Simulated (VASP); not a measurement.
Wanted: the native input for a VASP 6.6.1 run.

```
Task                   : single point
Functional             : r2SCAN
Potentials or basis    : VASP PAW PBE potentials, release 64 (Fe, O)
Cutoff                 : 660 eV
k mesh                 : 9 × 9 × 5
Occupations            : fermi-dirac, width 0.05 eV
Spin                   : collinear spin, ferromagnetic start
Starting moments       : [3.0, 3.0, 0.0, 0.0] μB
Dipole correction      : no
Further INCAR settings : ALGO = Normal; EDIFF = 1e-06; NBANDS = 26
```

FeO:

```
Fe O
1.0
     3.04589    0.00000    0.00000
     0.00000    3.04589    0.00000
     0.00000    0.00000    5.46421
Fe O
2 2
Direct
  0.50000 0.00000 0.50000
  0.00000 0.50000 0.00000
  0.50000 0.50000 0.25000
  0.50000 0.50000 0.75000
```

The input as run:

POSCAR

```
FeO
1.0
    3.0458920022      0.0000000000      0.0000000000
    0.0000000000      3.0458920022      0.0000000000
    0.0000000000      0.0000000000      5.4642115070
Fe O
2 2
Direct
    0.5000000000      0.0000000000      0.5000000000
    0.0000000000      0.5000000000      0.0000000000
    0.5000000000      0.5000000000      0.2500000000
    0.5000000000      0.5000000000      0.7500000000
```

INCAR.step1

```
ALGO = Normal ; EDIFF = 1E-5
ENCUT = 660 ; GGA = PE
GGA_COMPAT = False ; ISMEAR = -1
ISPIN = 2 ; LASPH = True
LCHARG = False ; LMAXMIX = 4
LREAL = False ; LWAVE = True
MAGMOM = 3 3 0 0 ; NBANDS = 26
NELM = 200 ; PREC = Accurate
SIGMA = 0.05
```

INCAR.step2

```
ALGO = Normal ; EDIFF = 1E-6
ENCUT = 660 ; GGA_COMPAT = False
ISIF = 2 ; ISMEAR = -1
ISPIN = 2 ; ISTART = 1
LASPH = True ; LCHARG = False
LMAXMIX = 4 ; LMIXTAU = True
LORBIT = 11 ; LREAL = False
LWAVE = False ; MAGMOM = 3 3 0 0
METAGGA = R2SCAN ; NBANDS = 26
NELM = 200 ; PREC = Accurate
SIGMA = 0.05
```

KPOINTS

```
k-points
0
Gamma
  9 9 5
```

Potentials or basis: VASP PAW PBE potentials, release 64 (Fe, O).

Launch:

```console
$ cat potpaw_PBE.64/Fe/POTCAR potpaw_PBE.64/O/POTCAR > POTCAR
$ cp INCAR.step1 INCAR
$ mpirun -np 1 vasp_std > vasp.out
$ cp INCAR.step2 INCAR
$ mpirun -np 1 vasp_std > vasp.out
```

Results of the run:

| Property | Result |
| --- | --- |
| Pressure | -9.7 GPa |
| Band gap on the k mesh | zero (filled and empty bands overlap) |
| Net moment | 8.00 μB per cell |
| Site moments | Fe +3.70; O +0.26 μB |
| Valence electrons inside the program's atomic spheres | Fe 6.66; O 5.03 |

Caveat: the cell stands under tension; the PAW data sets were made with another functional, which shifts forces and pressure a little; semilocal functionals often make such compounds metallic where correlation or magnetic order opens a gap, which also shifts bond lengths; the run started ferromagnetic, and an antiferromagnetic order may lie lower in energy.

It took 14 min on 1 thread of Oxide Virtual Turin-like Processor, on a shared host, peak memory 0.27 GiB.
